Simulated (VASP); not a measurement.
Input of a VASP 6.6.1 run:

Contents of INCAR:

```
SYSTEM = C
PREC = Accurate ; ENCUT = 600
EDIFF = 1E-8 ; ISMEAR = 0
SIGMA = 0.01 ; LREAL = .FALSE.
LASPH = .TRUE. ; NELM = 80
ALGO = Normal ; ISIF = 3
LWAVE = .FALSE. ; LCHARG = .FALSE.
NBANDS = 11 ; IBRION = 6
NFREE = 2 ; POTIM = 0.015
NSW = 1
```

Contents of KPOINTS:

```
regular mesh
0
G
  12 12 12
  0 0 0
```

POSCAR

```
C
1.0
    1.2057263803      0.6961264503      2.7164693103
   -1.2057263803      0.6961264503      2.7164693103
    0.0000000000     -1.3922529005      2.7164693103
C
2
Direct
    0.1659936138      0.1659936138      0.1659936138
    0.8340063862      0.8340063862      0.8340063862
```

Potentials or basis: VASP PAW LDA potentials, release 64 (C).

Run with:

```sh
$ cat potpaw_LDA.64/C/POTCAR > POTCAR
$ mpirun -np 1 vasp_std > vasp.out
```

(1) What does it give for the Voigt bulk modulus?

(2) Predict the highest phonon frequency at Γ.

Answers

(1) 426 GPa.

(2) 1682 cm⁻¹.

Pressure term: the pressures along x, y and z are 22.8, 22.8 and 21.5 GPa, from the first "in kB" line of OUTCAR. By the convention of its IBRION = 6 tables, VASP leaves the pressure out of the nine constants of the upper-left block (C11, C12, …, C33). The slopes of stress against strain, which give the moduli and decide stability, include it. So each of those nine had the mean of the pressures along its two axes added, and the others, such as C44, are unchanged. For a stress that isn't hydrostatic this is approximate, and the constants may still be off by about 1.3 GPa. That makes C11 1456 GPa in place of 1433, and the Voigt bulk modulus 426 GPa in place of 403.

Caveat: the cell is under stress, which shifts elastic constants.

Cost: the LDA elastic-constant run behind this (2 atoms in its input) needed 6.8 min on one MPI rank of Intel Xeon Platinum 8488C (Sapphire Rapids). The host was shared, so the time is rough.
